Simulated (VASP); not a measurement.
Crystal: TmO.

```
CELL_PARAMETERS angstrom
0.01419 2.87089 -0.02738
0.05363 -0.02738 2.85516
5.80221 0.02838 0.10727
ATOMIC_POSITIONS crystal
Tm 0.00503 0.01192 0.49431
Tm 0.00115 0.97772 0.99585
O 0.48510 0.49781 0.25224
O 0.50871 0.51256 0.75760
```

| Item | Value |
| --- | --- |
| Program | VASP 6.6.1 |
| Task | relaxation of cell and atoms |
| Functional | PBE |
| Potentials or basis | VASP PAW PBE potentials, release 64 (Tm_3, O), 4f in core |
| Cutoff | 600 eV |
| k mesh | 8 × 8 × 4 |
| Occupations | gaussian, width 0.2 eV |
| Spin | no spin polarisation |

At the start: pressure 6.6 GPa; volume 11.88 Å³/atom.

Q: Where does the relaxation end?

A: Over 10 steps the energy falls by 23.4 meV/atom and the volume is 12.31 Å³/atom (+3.6 %); space group P1 (No. 1, to 0.1 Å) before, Pm-3m (No. 221, to 0.1 Å).

Step by step:
```csv
step,energy change (eV),largest force (eV/Å),pressure (GPa),volume (Å³)
1,0.0000,0.4890,6.62,47.54
2,-0.0514,0.2655,-4.40,50.99
3,-0.0658,0.2768,-1.16,49.83
4,-0.0793,0.2007,-0.52,49.51
5,-0.0872,0.1266,0.70,49.03
6,-0.0926,0.0611,-0.02,49.25
7,-0.0926,0.0593,-0.02,49.25
8,-0.0932,0.0516,-0.05,49.25
9,-0.0934,0.0841,-0.05,49.26
10,-0.0937,0.0177,-0.04,49.24
```

Final structure:
```
Tm O
1.0
     0.00062    2.90955    0.00050
    -0.00314    0.00036    2.90866
     5.81814    0.00181   -0.00471
Tm O
2 2
Direct
  0.99942 0.00137 0.50007
  0.00038 0.99922 0.00013
  0.50010 0.50000 0.24989
  0.50011 0.49941 0.74991
```

Caveat: the run has no spin polarisation.

Timing: the PBE cell relaxation behind this (4 atoms in its input) took 9.3 min of wall time on one MPI rank of Intel Xeon Platinum 8488C (Sapphire Rapids). Launch command: `mpirun -np 1 vasp_std > vasp.out`. The host was shared with other jobs, which can slow a run.
